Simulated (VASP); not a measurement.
# Al2GaN3 (P-4m2) in VASP: single point with r2SCAN

Aim: the single point of Al2GaN3 with r2SCAN.

Program: VASP 6.6.1. These are calculated values, not measurements. Logs are shortened: lines on timing, memory, paths and dates and some standing lists are left out, and cuts for length are marked.

**1. The cell of the first run**

Symmetry: P-4m2, No. 115, tetragonal system. The conventional cell has a = 3.122 Å, b = 3.122 Å, c = 13.221 Å, α = 90.00°, β = 90.00°, γ = 90.00°. Al (site symmetry 2mm) has 4 N at 1.89 to 1.90 Å within 2.5 Å. Al (site symmetry 2mm) has 4 N at 1.90 Å within 2.5 Å. N (site symmetry -4m2) has 4 Al at 1.90 Å within 2.5 Å. N (site symmetry 2mm) has 4 Al at 1.90 Å within 2.5 Å. Within 2.5 Å of N (site symmetry 2mm) lie 2 Al at 1.89 Å and 2 Ga at 1.94 Å. Within 2.6 Å of N (site symmetry -4m2) lie 4 Ga at 1.94 Å. Within 2.6 Å of Ga (site symmetry 2mm) lie 4 N at 1.94 Å.

**2. Single point, r2SCAN**

POSCAR reads:

```
Al2GaN3
1.0
    3.1219148140      0.0000000000      0.0000000000
    0.0000000000      3.1219148140      0.0000000000
    0.0000000000      0.0000000000     13.2211575483
Al N Ga
4 6 2
Direct
    0.0000000000      0.0000000000      0.0050021528
    0.5000000000      0.5000000000      0.1682845443
    0.0000000000      0.0000000000      0.3317154557
    0.5000000000      0.5000000000      0.4949978472
    1.0000000000      0.5000000000      0.2500000000
    0.5000000000      1.0000000000      0.0865710380
    1.0000000000      0.5000000000      0.5756288581
    0.5000000000      1.0000000000      0.4134289620
    1.0000000000      0.5000000000      0.9243711419
    0.5000000000      1.0000000000      0.7500000000
    0.0000000000      0.0000000000      0.6632056184
    0.5000000000      0.5000000000      0.8367943816
```

INCAR.step1 reads:

```
SYSTEM = Al2GaN3
PREC     = Accurate       ! precision mode
ENCUT    = 520            ! plane-wave cutoff, eV
ISMEAR   = 0              ! smearing method
SIGMA    = 0.02           ! smearing width, eV
LREAL    = .FALSE.        ! projectors in reciprocal space
LASPH    = .TRUE.         ! aspherical terms in the spheres
NELM     = 100            ! most SCF steps
NBANDS   = 46             ! bands
GGA      = PE             ! functional
ALGO     = Normal         ! electronic algorithm
EDIFF    = 1E-4           ! SCF threshold, eV
LWAVE    = .TRUE.         ! write WAVECAR
LCHARG   = .FALSE.        ! write CHGCAR
```

INCAR.step2 reads:

```
SYSTEM = Al2GaN3
PREC     = Accurate       ! precision mode
ENCUT    = 520            ! plane-wave cutoff, eV
EDIFF    = 1E-7           ! SCF threshold, eV
ISMEAR   = 0              ! smearing method
SIGMA    = 0.02           ! smearing width, eV
LREAL    = .FALSE.        ! projectors in reciprocal space
LASPH    = .TRUE.         ! aspherical terms in the spheres
NELM     = 100            ! most SCF steps
ALGO     = Normal         ! electronic algorithm
ISIF     = 2              ! what is computed and relaxed
LWAVE    = .FALSE.        ! write WAVECAR
LCHARG   = .FALSE.        ! write CHGCAR
METAGGA  = R2SCAN         ! meta-GGA
LMIXTAU  = .TRUE.       
NBANDS   = 46             ! bands
ISTART   = 1
```

KPOINTS reads:

```
Automatic mesh
0
G
  10 10 2
  0 0 0
```

Potentials or basis: VASP PAW PBE potentials, release 64 (Al, N, Ga_d).

Run with:

```
> cat potpaw_PBE.64/Al/POTCAR potpaw_PBE.64/N/POTCAR potpaw_PBE.64/Ga_d/POTCAR > POTCAR
> cp INCAR.step1 INCAR
> mpirun -np 1 vasp_std > vasp.out
> cp INCAR.step2 INCAR
> mpirun -np 1 vasp_std > vasp.out
```

OUTCAR:

```text
SYSTEM = Al2GaN3
   PREC = Accurate
   ENCUT = 520
   EDIFF = 1E-7
   ISMEAR = 0
   LREAL = .FALSE.
   LASPH = .TRUE.
   NELM = 100
   ISIF = 2
   METAGGA = R2SCAN
   ISTART = 1

 ion  position               nearest neighbor table
   1  0.000  0.000  0.005-   9 1.89   9 1.89   6 1.90   6 1.90   2 3.09   2 3.09   2 3.09   2 3.09
                            12 3.13  12 3.13  12 3.13  12 3.13
   2  0.500  0.500  0.168-   6 1.90   6 1.90   5 1.90   5 1.90   1 3.09   1 3.09   1 3.09   1 3.09
                             3 3.09   3 3.09   3 3.09   3 3.09
   3  0.000  0.000  0.332-   8 1.90   8 1.90   5 1.90   5 1.90   4 3.09   4 3.09   4 3.09   4 3.09
                             2 3.09   2 3.09   2 3.09   2 3.09
   4  0.500  0.500  0.495-   7 1.89   7 1.89   8 1.90   8 1.90   3 3.09   3 3.09   3 3.09   3 3.09
                            11 3.13  11 3.13  11 3.13  11 3.13
   5  0.000  0.500  0.250-   2 1.90   3 1.90   3 1.90   2 1.90
   6  0.500  0.000  0.087-   1 1.90   1 1.90   2 1.90   2 1.90
   7  0.000  0.500  0.576-   4 1.89   4 1.89  11 1.94  11 1.94
   8  0.500  0.000  0.413-   4 1.90   4 1.90   3 1.90   3 1.90
   9  0.000  0.500  0.924-   1 1.89   1 1.89  12 1.94  12 1.94
  10  0.500  0.000  0.750-  11 1.94  12 1.94  12 1.94  11 1.94
  11  0.000  0.000  0.663-  10 1.94  10 1.94   7 1.94   7 1.94   4 3.13   4 3.13   4 3.13   4 3.13

  12  0.500  0.500  0.837-  10 1.94  10 1.94   9 1.94   9 1.94   1 3.13   1 3.13   1 3.13   1 3.13

  LATTYP: Found a simple tetragonal cell.
 ALAT       =     3.1219148140
 C/A-ratio  =     4.2349514116

  Lattice vectors:

 A1 = (   3.1219148140,   0.0000000000,   0.0000000000)
 A2 = (   0.0000000000,   3.1219148140,   0.0000000000)
 A3 = (   0.0000000000,   0.0000000000,  13.2211575483)

Analysis of symmetry for initial positions (statically):
=====================================================================
 Subroutine PRICEL returns:
 Original cell was already a primitive cell.

 Routine SETGRP: Setting up the symmetry group for a
 simple tetragonal supercell.

 Subroutine GETGRP returns: Found  8 space group operations
 (whereof  4 operations were pure point group operations)
 out of a pool of 16 trial point group operations.

The static configuration has the point symmetry C_2v.
 The point group associated with its full space group is D_2d.

Analysis of symmetry for dynamics (positions and initial velocities):
=====================================================================
 Subroutine PRICEL returns:
 Original cell was already a primitive cell.

 Routine SETGRP: Setting up the symmetry group for a
 simple tetragonal supercell.

[... 141 lines left out ...]
   EFERMI_NEDOS =   21; number of points for ismear=-14 and -15
   IALGO  =     38    algorithm
   IMIX   =      4    mixing-type and parameters
     AMIX     =   0.40;   BMIX     =  1.00
     AMIX_MAG =   1.60;   BMIX_MAG =  1.00
  volume/ion in A,a.u.               =      10.74        72.46
  Fermi-wavevector in a.u.,A,eV,Ry     =   1.322941  2.499997 23.812562  1.750174
  Thomas-Fermi vector in A             =   2.452586
   LORBIT       =      0    0 simple, 1 ext, 2 COOP (PROOUT), +10 PAW based schemes
   METAGGA = R2SCAN    functional components
   LHFCALC =     F    Hartree Fock is set to
   AEXX    =    0.0000 exact exchange contribution
   IVDW    =     0    specifies the selected vdW correction
   LEPSILON=     F    determine dielectric tensor
   LRPA    =     F    only Hartree local field effects (RPA)
 non-spin polarized calculation
 Gauss-broadening in eV      SIGMA  =   0.02
  energy-cutoff  :      520.00
  volume of cell :      128.86
 maximum number of plane-waves:      3512
 NGX is ok and might be reduce to    24

 number of electron      67.9999997 magnetization

 Free energy of the ion-electron system (eV)
  ---------------------------------------------------
  ext. energy  EPLUGINS =         0.00000000
  ---------------------------------------------------
  free energy    TOTEN  =      -120.47642068 eV

  energy without entropy =     -120.47642068  energy(sigma->0) =     -120.47642068

 E-fermi :   5.8323     XC(G=0): -11.8612

 val. band max:        5.6679761790   @ k =   0.0000   0.0000   0.0000
 cond. band min:       9.1977458206   @ k =   0.0000   0.0000   0.0000
 fundamental gap:      3.5297696416
 Fermi energy:         5.8323235338

 k-point     1 :       0.0000    0.0000    0.0000
  band No.  band energies     occupation
      1     -10.6797      2.00000
      2     -10.1694      2.00000
      3     -10.1589      2.00000
      4      -9.4964      2.00000
      5      -8.9457      2.00000
      6      -8.2350      2.00000
[... 1165 lines left out ...]
     45      16.9322      0.00000
     46      17.0393      0.00000

 [... further k-points ...]

------------------------ aborting loop because EDIFF is reached ----------------------------------------

  FORCE on cell =-STRESS in cart. coord.  units (eV):
  Direction    XX          YY          ZZ          XY          YZ          ZX
  --------------------------------------------------------------------------------------
  -------------------------------------------------------------------------------------
  Total        0.1030177      0.1030177      0.1104663      0.0000000      0.0000000      0.0000000
  in kB        1.2808871      1.2808871      1.3735007      0.0000000      0.0000000      0.0000000
  external PRESSURE =       1.3117583 kB  Pullay stress =       0.0000000 kB

 VOLUME and BASIS-vectors are now :
 -----------------------------------------------------------------------------
  energy-cutoff  :      520.00
  volume of cell :      128.86
      direct lattice vectors                 reciprocal lattice vectors
     3.121914814  0.000000000  0.000000000     0.320316235  0.000000000  0.000000000
     0.000000000  3.121914814  0.000000000     0.000000000  0.320316235  0.000000000
     0.000000000  0.000000000 13.221157548     0.000000000  0.000000000  0.075636342

 POSITION                                       TOTAL-FORCE (eV/Angst)
 -----------------------------------------------------------------------------------
      0.00000      0.00000      0.06613         0.000000      0.000000      0.003754
      1.56096      1.56096      2.22492         0.000000      0.000000      0.000434
      0.00000      0.00000      4.38566         0.000000      0.000000     -0.000434
      1.56096      1.56096      6.54444         0.000000      0.000000     -0.003754
      0.00000      1.56096      3.30529         0.000000      0.000000     -0.000000
      1.56096      0.00000      1.14457         0.000000      0.000000     -0.001006
      0.00000      1.56096      7.61048         0.000000      0.000000     -0.091365
      1.56096      0.00000      5.46601         0.000000      0.000000      0.001006
      0.00000      1.56096     12.22126         0.000000      0.000000      0.091365
      1.56096      0.00000      9.91587         0.000000      0.000000     -0.000000
      0.00000      0.00000      8.76835         0.000000      0.000000     -0.007396
      1.56096      1.56096     11.06339         0.000000      0.000000      0.007396
 -----------------------------------------------------------------------------------
    total drift:                                0.000000      0.000000      0.000000

  FREE ENERGIE OF THE ION-ELECTRON SYSTEM (eV)
  ---------------------------------------------------
  free  energy   TOTEN  =      -120.4764206757 eV

  energy  without entropy=     -120.4764206757  energy(sigma->0) =     -120.47642068
```

OUTCAR.step1:

```text
SYSTEM = Al2GaN3
   PREC = Accurate
   ENCUT = 520
   ISMEAR = 0
   LREAL = .FALSE.
   LASPH = .TRUE.
   NELM = 100
[... 1444 lines left out ...]
      1.56096      0.00000      9.91587         0.000000      0.000000     -0.000000
      0.00000      0.00000      8.76835         0.000000      0.000000     -0.023559
      1.56096      1.56096     11.06339         0.000000      0.000000      0.023559
 -----------------------------------------------------------------------------------
    total drift:                                0.000000      0.000000      0.000000

  FREE ENERGIE OF THE ION-ELECTRON SYSTEM (eV)
  ---------------------------------------------------
  free  energy   TOTEN  =       -83.5962818278 eV

  energy  without entropy=      -83.5962818278  energy(sigma->0) =      -83.59628183
```

Run time: 29 min. Hardware: 1 thread of Intel Xeon 8259CL, shared host; peak memory 0.38 GiB.

What came out:

```yaml
Free_energy: -120.4764 eV
Pressure: 0.1 GPa
Largest_force: 0.091 eV/Å
Band_gap_on_the_k_mesh: 3.53 eV
```

Forces on the atoms (eV/Å):
```
Al   0.000  0.000  0.004
Al   0.000  0.000  0.000
Al   0.000  0.000  0.000
Al   0.000  0.000 -0.004
N    0.000  0.000  0.000
N    0.000  0.000 -0.001
N    0.000  0.000 -0.091
N    0.000  0.000  0.001
N    0.000  0.000  0.091
N    0.000  0.000  0.000
Ga   0.000  0.000 -0.007
Ga   0.000  0.000  0.007
```

Levels at points of the mesh, in eV from the valence-band top:
| k point | band 31 | band 32 | band 33 | band 34 | band 35 | band 36 | band 37 | band 38 |
| --- | --- | --- | --- | --- | --- | --- | --- | --- |
| (0.00, 0.00, 0.00) | -0.86 | -0.19 | 0.00 | 0.00 | 3.53 | 3.74 | 5.06 | 5.09 |
| (0.50, 0.00, 0.00) | -1.06 | -1.02 | -0.59 | -0.52 | 6.42 | 6.54 | 7.89 | 7.95 |
| (0.50, 0.50, 0.00) | -2.32 | -2.32 | -2.32 | -2.28 | 3.65 | 3.69 | 5.48 | 5.55 |
| (0.00, 0.00, 0.50) | -0.61 | -0.60 | -0.03 | -0.03 | 3.88 | 3.90 | 4.40 | 4.78 |
| (0.50, 0.00, 0.50) | -0.85 | -0.83 | -0.59 | -0.52 | 6.37 | 6.48 | 8.11 | 8.13 |
| (0.50, 0.50, 0.50) | -2.53 | -2.51 | -2.51 | -2.44 | 4.10 | 4.24 | 4.38 | 4.48 |

Caveat: the PAW data sets were made with another functional, which shifts forces and pressure a little. A k mesh can miss the band edges.
